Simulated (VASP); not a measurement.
# CmAgGe (P-6m2) in VASP: notebook

Runs on CmAgGe. Level: PBEsol. Tasks: single point, relaxation of shape and atoms at fixed volume.

Program: VASP 6.6.1. These are calculated values, not measurements. Logs are shortened: lines on timing, memory, paths and dates and some standing lists are left out, and cuts for length are marked.

## 1. The cell of the first run

It takes space group P-6m2 (No. 187, hexagonal). Conventional cell: a = 4.533 Å, b = 4.533 Å, c = 3.490 Å, α = 90.00°, β = 90.00°, γ = 120.00°. Cm (site symmetry -6m2) has 6 Ag at 3.15 Å and 6 Ge at 3.15 Å and 2 Cm at 3.49 Å within 4.1 Å. Within 3.5 Å of Ag (site symmetry -6m2) lie 3 Ge at 2.62 Å and 6 Cm at 3.15 Å and 2 Ag at 3.49 Å. Ge (site symmetry -6m2) has 3 Ag at 2.62 Å and 6 Cm at 3.15 Å and 2 Ge at 3.49 Å within 3.5 Å.

## 2. Single point, PBEsol, collinear spin

Contents of INCAR:

```
  PREC = Accurate
  ENCUT = 520
  EDIFF = 1E-6
  ISMEAR = 0
  SIGMA = 0.05
  LREAL = F
  LASPH = T
  NELM = 150
  ALGO = Normal
  ISIF = 2
  LWAVE = F
  LCHARG = F
  ISPIN = 2
  MAGMOM = 7.48 0 0
  LORBIT = 11
  LMAXMIX = 6
  GGA = PS
  NBANDS = 32
```

Contents of KPOINTS:

```
regular mesh
0
Gamma
  8 8 10
```

Contents of POSCAR:

```
CmAgGe
1.0
    4.5327403740      0.0000000000      0.0000000000
   -2.2663701870      3.9254683127      0.0000000000
    0.0000000000      0.0000000000      3.4902211212
Cm Ag Ge
1 1 1
Direct
    0.0000000000      0.0000000000      0.0000000000
    0.6666666667      0.3333333333      0.5000000000
    0.3333333333      0.6666666667      0.5000000000
```

Potentials or basis: VASP PAW PBE potentials, release 64 (Cm, Ag, Ge_d).

Command:

```sh
cat potpaw_PBE.64/Cm/POTCAR potpaw_PBE.64/Ag/POTCAR potpaw_PBE.64/Ge_d/POTCAR > POTCAR
mpirun -np 1 vasp_std > vasp.out
```

OUTCAR:

```text
PREC = Accurate
   ENCUT = 520
   EDIFF = 1E-6
   ISMEAR = 0
   LREAL = F
   LASPH = T
   NELM = 150
   ISIF = 2
   ISPIN = 2
   LORBIT = 11
   GGA = PS

 ion  position               nearest neighbor table
   1  0.000  0.000  0.000-   2 3.15   3 3.15   2 3.15   3 3.15   2 3.15   2 3.15   3 3.15   3 3.15
                             2 3.15   2 3.15   3 3.15   3 3.15
   2  0.667  0.333  0.500-   3 2.62   3 2.62   3 2.62   1 3.15   1 3.15   1 3.15   1 3.15   1 3.15
                             1 3.15
   3  0.333  0.667  0.500-   2 2.62   2 2.62   2 2.62   1 3.15   1 3.15   1 3.15   1 3.15   1 3.15
                             1 3.15

  LATTYP: Found a hexagonal cell.
 ALAT       =     4.5327403740
 C/A-ratio  =     0.7700024341

  Lattice vectors:

 A1 = (   4.5327403740,   0.0000000000,   0.0000000000)
 A2 = (  -2.2663701870,   3.9254683127,   0.0000000000)
 A3 = (   0.0000000000,   0.0000000000,   3.4902211212)

Analysis of symmetry for initial positions (statically):
=====================================================================
 Subroutine PRICEL returns:
 Original cell was already a primitive cell.

 Routine SETGRP: Setting up the symmetry group for a
 hexagonal supercell.

 Subroutine GETGRP returns: Found 12 space group operations
 (whereof 12 operations were pure point group operations)
 out of a pool of 24 trial point group operations.

The static configuration has the point symmetry D_3h.

Analysis of symmetry for dynamics (positions and initial velocities):
=====================================================================
 Subroutine PRICEL returns:
 Original cell was already a primitive cell.

 Routine SETGRP: Setting up the symmetry group for a
 hexagonal supercell.

 Subroutine GETGRP returns: Found 12 space group operations
 (whereof 12 operations were pure point group operations)
 out of a pool of 24 trial point group operations.

The dynamic configuration has the point symmetry D_3h.

Analysis of structural, dynamic, and magnetic symmetry:
=====================================================================
 Subroutine PRICEL returns:
 Original cell was already a primitive cell.

 Routine SETGRP: Setting up the symmetry group for a
 hexagonal supercell.

 Subroutine GETGRP returns: Found 12 space group operations
 (whereof 12 operations were pure point group operations)
 out of a pool of 24 trial point group operations.

[... 127 lines left out ...]
   GGA     = PS    functional components
   LHFCALC =     F    Hartree Fock is set to
   AEXX    =    0.0000 exact exchange contribution
   IVDW    =     0    specifies the selected vdW correction
   LEPSILON=     F    determine dielectric tensor
   LRPA    =     F    only Hartree local field effects (RPA)
 spin polarized calculation
 Gauss-broadening in eV      SIGMA  =   0.05
  energy-cutoff  :      520.00
  volume of cell :       62.10
 maximum number of plane-waves:      1711
 NGX is ok and might be reduce to    36
   NGX = 17   NGY = 17   NGZ = 13

 number of electron      43.0000009 magnetization       0.0238852

 number of electron      43.0000009 magnetization      -0.6461045

 Free energy of the ion-electron system (eV)
  ---------------------------------------------------
  ext. energy  EPLUGINS =         0.00000000
  ---------------------------------------------------
  free energy    TOTEN  =       -23.62261449 eV

  energy without entropy =      -23.60958767  energy(sigma->0) =      -23.61610108

 E-fermi :   9.0148     XC(G=0): -11.8878

 val. band max:        9.0113511848   @ k =   0.3750   0.0000   0.3000
 cond. band min:       9.0161631604   @ k =   0.2500   0.0000   0.2000
 fundamental gap:      0.0048119755
 Fermi energy:         9.0147546437

 spin component 1

 k-point     1 :       0.0000    0.0000    0.0000
  band No.  band energies     occupation
      1     -40.3631      1.00000
      2     -15.1523      1.00000
      3     -15.1376      1.00000
      4     -15.1376      1.00000
      5     -15.1371      1.00000
      6     -15.1371      1.00000
[... 829 lines left out ...]
     31      15.7577      0.00000
     32      16.9706      0.00000

 [... further k-points ...]

 spin component 2

 k-point     1 :       0.0000    0.0000    0.0000
  band No.  band energies     occupation
      1     -40.6797      1.00000
      2     -15.1548      1.00000
      3     -15.1384      1.00000
      4     -15.1384      1.00000
      5     -15.1374      1.00000
      6     -15.1374      1.00000
[... 829 lines left out ...]
     31      15.7281      0.00000
     32      16.8842      0.00000

 [... further k-points ...]

------------------------ aborting loop because EDIFF is reached ----------------------------------------

  FORCE on cell =-STRESS in cart. coord.  units (eV):
  Direction    XX          YY          ZZ          XY          YZ          ZX
  --------------------------------------------------------------------------------------
  -------------------------------------------------------------------------------------
  Total       -1.3039864     -1.3039864     -0.9173280      0.0000000     -0.0000000      0.0000000
  in kB      -33.6417358    -33.6417358    -23.6662774      0.0000000     -0.0000000      0.0000000
  external PRESSURE =     -30.3165830 kB  Pullay stress =       0.0000000 kB

 VOLUME and BASIS-vectors are now :
 -----------------------------------------------------------------------------
  energy-cutoff  :      520.00
  volume of cell :       62.10
      direct lattice vectors                 reciprocal lattice vectors
     4.532740374  0.000000000  0.000000000     0.220617092  0.127373337  0.000000000
    -2.266370187  3.925468313  0.000000000     0.000000000  0.254746675  0.000000000
     0.000000000  0.000000000  3.490221121     0.000000000  0.000000000  0.286514798

 POSITION                                       TOTAL-FORCE (eV/Angst)
 -----------------------------------------------------------------------------------
      0.00000      0.00000      0.00000        -0.000000      0.000000      0.000000
      2.26637      1.30849      1.74511        -0.000000      0.000000      0.000000
     -0.00000      2.61698      1.74511         0.000000      0.000000      0.000000
 -----------------------------------------------------------------------------------
    total drift:                                0.000002     -0.000001     -0.000000

  FREE ENERGIE OF THE ION-ELECTRON SYSTEM (eV)
  ---------------------------------------------------
  free  energy   TOTEN  =       -23.6226144916 eV

  energy  without entropy=      -23.6095876703  energy(sigma->0) =      -23.61610108

 total charge

# of ion       s       p       d       f       tot
--------------------------------------------------
    1        2.169   6.230   0.630   7.290  16.319
    2        0.517   0.418   9.056   0.000   9.991
    3        1.138   1.193  10.013   0.000  12.343
--------------------------------------------------
tot          3.823   7.841  19.699   7.290  38.653

 magnetization (x)

# of ion       s       p       d       f       tot
--------------------------------------------------
    1       -0.006   0.014  -0.018  -0.557  -0.568
    2       -0.002   0.001  -0.007   0.000  -0.008
    3       -0.002   0.001  -0.001   0.000  -0.002
--------------------------------------------------
tot         -0.010   0.016  -0.026  -0.557  -0.578
```

OSZICAR:

```text
N       E                     dE             d eps       ncg     rms          rms(c)
DAV:   1     0.359589087695E+03    0.35959E+03   -0.19332E+04  9096   0.273E+03
DAV:   2     0.297227348380E+02   -0.32987E+03   -0.30879E+03  7896   0.587E+02
DAV:   3    -0.356480557451E+02   -0.65371E+02   -0.64025E+02  9040   0.166E+02
DAV:   4    -0.398794674404E+02   -0.42314E+01   -0.42161E+01 11048   0.428E+01
[... 45 lines left out ...]
DAV:  50    -0.236226092140E+02    0.74128E-05   -0.14677E-05 10360   0.276E-02    0.148E-01
DAV:  51    -0.236226024202E+02    0.67938E-05   -0.76080E-06  7192   0.140E-02    0.136E-01
DAV:  52    -0.236226110180E+02   -0.85979E-05   -0.51771E-06  6624   0.147E-02    0.939E-02
DAV:  53    -0.236226144186E+02   -0.34005E-05   -0.43209E-06  6256   0.147E-02    0.551E-02
DAV:  54    -0.236226144916E+02   -0.73036E-07   -0.30007E-06  6064   0.127E-02
   1 F= -.23622614E+02 E0= -.23616101E+02  d E =-.130268E-01  mag=    -0.6464
```

stdout:

```text
POSCAR found type information on POSCAR CmAgGe
 POSCAR found :  3 types and       3 ions
 scaLAPACK will be used
 -----------------------------------------------------------------------------
|                                                                             |
|                                                                             |
|     You enforced a specific xc type in the INCAR file but a different       |
|     I HOPE YOU KNOW WHAT YOU ARE DOING!                                     |
|                                                                             |
 -----------------------------------------------------------------------------

 LDA part: xc-table for (Slater+PW92), standard interpolation
 POSCAR, INCAR and KPOINTS ok, starting setup
 FFT: planning ... GRIDC
 FFT: planning ... GRID_SOFT
 FFT: planning ... GRID
 WAVECAR not read
 entering main loop
```

Wall time 13 min (1 thread of AMD EPYC 9R45 (Zen 5), shared host); peak memory 0.36 GiB.

What came out:

```yaml
Free_energy: -23.6226 eV
Pressure: -3.0 GPa
Net_moment: -0.65 μB per cell
Site_moments: Cm -0.57; Ag -0.01; Ge -0.00 μB
Valence_electrons_inside_the_program's_atomic_spheres: Cm 16.32; Ag 9.99; Ge 12.34
```

Stress tensor (GPa, compression positive):
```
-3.36  0.00  0.00
 0.00 -3.36  0.00
 0.00  0.00 -2.37
```

Caveat: the magnetic or orbital state may not be the lowest; the cell stands under tension; a moment this small can come from the mesh or the smearing; the PAW data sets were made with another functional, which shifts forces and pressure a little; spin-orbit coupling is left out, which moves the levels of the heavy elements.

## 3. Relaxation of shape and atoms at fixed volume, PBEsol, collinear spin (23.77 Å³/atom)

This run uses another cell than the first one, of 23.77 Å³/atom.

Contents of INCAR:

```
  ALGO = Normal
  EDIFF = 1E-6
  EDIFFG = -0.04
  ENCUT = 600
  GGA = PS
  IBRION = 2
  ISIF = 4
  ISMEAR = 0
  ISPIN = 2
  LASPH = True
  LCHARG = False
  LMAXMIX = 6
  LORBIT = 11
  LREAL = False
  LWAVE = False
  MAGMOM = 7.54 0 0
  NELM = 150
  NSW = 60
  PREC = Accurate
  SIGMA = 0.05
```

Contents of KPOINTS:

```
k-points
0
Gamma
  6 6 4
```

Contents of POSCAR:

```
CmAgGe
1.0
    4.6084371864      0.0000000000      0.0000000000
   -2.3042185932      3.9910236752      0.0000000000
    0.0000000000      0.0000000000      3.8778037734
Cm Ag Ge
1 1 1
Direct
    0.0000000000      0.0000000000      0.0000000000
    0.6666666667      0.3333333333      0.5000000000
    0.3333333333      0.6666666667      0.5000000000
```

Potentials or basis: VASP PAW PBE potentials, release 64 (Cm, Ag, Ge_d).

Command:

```sh
cat potpaw_PBE.64/Cm/POTCAR potpaw_PBE.64/Ag/POTCAR potpaw_PBE.64/Ge_d/POTCAR > POTCAR
mpirun -np 1 vasp_std > vasp.out
```

OUTCAR:

```text
EDIFF = 1E-6
   EDIFFG = -0.04
   ENCUT = 600
   GGA = PS
   IBRION = 2
   ISIF = 4
   ISMEAR = 0
   ISPIN = 2
   LASPH = True
   LORBIT = 11
   LREAL = False
   NELM = 150
   NSW = 60
   PREC = Accurate

 ion  position               nearest neighbor table
   1  0.000  0.000  0.000-   2 3.29   2 3.29   2 3.29   2 3.29   2 3.29   2 3.29
   2  0.667  0.333  0.500-   3 2.66   3 2.66   3 2.66   1 3.29   1 3.29   1 3.29   1 3.29   1 3.29
                             1 3.29
   3  0.333  0.667  0.500-   2 2.66   2 2.66   2 2.66

  LATTYP: Found a hexagonal cell.
 ALAT       =     4.6084371864
 C/A-ratio  =     0.8414574435

  Lattice vectors:

 A1 = (   4.6084371864,   0.0000000000,   0.0000000000)
 A2 = (  -2.3042185932,   3.9910236752,   0.0000000000)
 A3 = (   0.0000000000,   0.0000000000,   3.8778037734)

Analysis of symmetry for initial positions (statically):
=====================================================================
 Subroutine PRICEL returns:
 Original cell was already a primitive cell.

 Routine SETGRP: Setting up the symmetry group for a
 hexagonal supercell.

 Subroutine GETGRP returns: Found 12 space group operations
 (whereof 12 operations were pure point group operations)
 out of a pool of 24 trial point group operations.

The static configuration has the point symmetry D_3h.

Analysis of symmetry for dynamics (positions and initial velocities):
=====================================================================
 Subroutine PRICEL returns:
 Original cell was already a primitive cell.

 Routine SETGRP: Setting up the symmetry group for a
 hexagonal supercell.

 Subroutine GETGRP returns: Found 12 space group operations
 (whereof 12 operations were pure point group operations)
 out of a pool of 24 trial point group operations.
[... 145 lines left out ...]
 spin polarized calculation
 Gauss-broadening in eV      SIGMA  =   0.05
  energy-cutoff  :      600.00
  volume of cell :       71.32
 maximum number of plane-waves:      2393
 NGX is ok and might be reduce to    40
   NGX = 19   NGY = 19   NGZ = 15

--------------------------------------- Ionic step        1  -------------------------------------------

 number of electron      43.0000009 magnetization       0.5027695

 number of electron      43.0000009 magnetization      -0.7090857

 Free energy of the ion-electron system (eV)
  ---------------------------------------------------
  ext. energy  EPLUGINS =         0.00000000
  ---------------------------------------------------
  free energy    TOTEN  =       -23.29386879 eV

  energy without entropy =      -23.27763098  energy(sigma->0) =      -23.28574988

------------------------ aborting loop because EDIFF is reached ----------------------------------------

  FORCE on cell =-STRESS in cart. coord.  units (eV):
  Direction    XX          YY          ZZ          XY          YZ          ZX
  --------------------------------------------------------------------------------------
  -------------------------------------------------------------------------------------
  Total       -4.3180721     -4.3180721     -3.6422515      0.0000000      0.0000000      0.0000000
  in kB      -97.0011020    -97.0011020    -81.8194796      0.0000000      0.0000000      0.0000000
  external PRESSURE =     -91.9405612 kB  Pullay stress =       0.0000000 kB
[... 61 lines left out ...]
--------------------------------------- Ionic step        3  -------------------------------------------

 number of electron      42.9999998 magnetization      -0.7114033

 Free energy of the ion-electron system (eV)
  ---------------------------------------------------
  ext. energy  EPLUGINS =         0.00000000
  ---------------------------------------------------
  free energy    TOTEN  =       -23.30096020 eV

  energy without entropy =      -23.28449895  energy(sigma->0) =      -23.29272958

 E-fermi :   7.4194     XC(G=0): -11.1107

 val. band max:        7.4162265823   @ k =   0.1667  -0.0000   0.5000
 cond. band min:       7.4205533452   @ k =   0.1667   0.1667   0.0000
 fundamental gap:      0.0043267629
 Fermi energy:         7.4194326182

 spin component 1

 k-point     1 :       0.0000    0.0000    0.0000
  band No.  band energies     occupation
      1     -42.0331      1.00000
      2     -16.6118      1.00000
      3     -16.6114      1.00000
      4     -16.6114      1.00000
      5     -16.6066      1.00000
      6     -16.6066      1.00000
[... 661 lines left out ...]
     28      11.3252      0.00000
     29      13.1104      0.00000
 Fermi energy:         7.4194326182

 spin component 2

 k-point     1 :       0.0000    0.0000    0.0000
  band No.  band energies     occupation
      1     -42.3649      1.00000
      2     -16.6157      1.00000
      3     -16.6100      1.00000
      4     -16.6100      1.00000
      5     -16.6095      1.00000
      6     -16.6095      1.00000
[... 691 lines left out ...]
  FREE ENERGIE OF THE ION-ELECTRON SYSTEM (eV)
  ---------------------------------------------------
  free  energy   TOTEN  =       -23.3009602047 eV

  energy  without entropy=      -23.2844989519  energy(sigma->0) =      -23.29272958

 reached required accuracy - stopping structural energy minimisation

 total charge

# of ion       s       p       d       f       tot
--------------------------------------------------
    1        2.148   6.225   0.466   7.320  16.158
    2        0.491   0.380   9.061   0.000   9.931
    3        1.133   1.157   9.999   0.000  12.288
--------------------------------------------------
tot          3.771   7.761  19.525   7.320  38.377

 magnetization (x)

# of ion       s       p       d       f       tot
--------------------------------------------------
    1       -0.005   0.010  -0.023  -0.587  -0.604
    2       -0.002  -0.006   0.000   0.000  -0.008
    3       -0.001  -0.003  -0.001   0.000  -0.005
--------------------------------------------------
tot         -0.008   0.001  -0.024  -0.587  -0.617
```

CONTCAR:

```text
CmAgGe
   1.00000000000000
     4.5426039321160010    0.0000000000000000    0.0000000000000000
    -2.2713019660580005    3.9340104045576099   -0.0000000000000000
     0.0000000000000000    0.0000000000000000    3.9910156305028766
  Cm              Ag              Ge
     1     1     1
Direct
     0.0000000000000000    0.0000000000000000    0.0000000000000000
     0.6666666667000030    0.3333333332999970    0.5000000000000000
     0.3333333332999970    0.6666666667000030    0.5000000000000000

  0.00000000E+00  0.00000000E+00  0.00000000E+00
  0.00000000E+00  0.00000000E+00  0.00000000E+00
  0.00000000E+00  0.00000000E+00  0.00000000E+00
```

It took 9.4 min on 1 thread of Intel Xeon Platinum 8488C (Sapphire Rapids), shared host; peak memory 0.35 GiB.

Results:

| Quantity | Value |
| --- | --- |
| Free energy | -23.3010 eV |
| Energy gained by relaxing | 2.4 meV/atom |
| Ionic steps | 3 |
| Pressure after relaxing | -8.6 GPa |
| Net moment | -0.71 μB per cell |
| Site moments | Cm -0.60; Ag -0.01; Ge -0.01 μB |
| Valence electrons inside the program's atomic spheres | Cm 16.16; Ag 9.93; Ge 12.29 |

Step by step:
| step | energy change (eV) | largest force (eV/Å) | pressure (GPa) | volume (Å³) |
| --- | --- | --- | --- | --- |
| 1 | 0.0000 | 0.0000 | -9.19 | 71.32 |
| 2 | -0.0040 | 0.0000 | -9.02 | 71.32 |
| 3 | -0.0071 | 0.0000 | -8.65 | 71.32 |

Final structure:
```xyz
3
Lattice="4.5426 0.0000 0.0000 -2.2713 3.9340 0.0000 0.0000 0.0000 3.9910" Properties=species:S:1:pos:R:3 pbc="T T T"
Cm    0.0000    0.0000    0.0000
Ag    2.2713    1.3113    1.9955
Ge    0.0000    2.6227    1.9955
```

Levels at points of the mesh, in eV from the Fermi level:
Spin up:
```csv
k point,band 19,band 20,band 21,band 22,band 23,band 24
"(0.00, 0.00, 0.00)",-0.40,-0.07,-0.07,0.48,0.49,0.49
"(0.50, 0.00, 0.00)",-0.45,-0.28,-0.07,0.02,0.52,0.58
"(0.00, 0.00, 0.50)",-0.57,-0.57,0.71,0.71,0.80,1.49
"(0.50, 0.00, 0.50)",-0.71,-0.43,-0.12,-0.08,-0.04,0.63
```
Spin down:
| k point | band 20 | band 21 | band 22 | band 23 | band 24 | band 25 |
| --- | --- | --- | --- | --- | --- | --- |
| (0.00, 0.00, 0.00) | -0.47 | -0.47 | -0.21 | 0.04 | 0.04 | 0.70 |
| (0.50, 0.00, 0.00) | -0.21 | 0.03 | 0.04 | 0.08 | 0.34 | 0.40 |
| (0.00, 0.00, 0.50) | -0.49 | -0.49 | 0.03 | 0.21 | 1.44 | 1.44 |
| (0.50, 0.00, 0.50) | -0.80 | -0.71 | -0.19 | -0.01 | 0.06 | 0.20 |

Caveat: the k points lie up to 0.39 Å⁻¹ apart in the final cell; the magnetic or orbital state may not be the lowest; the PAW data sets were made with another functional, which shifts forces and pressure a little; spin-orbit coupling is left out, which moves the levels of the heavy elements.
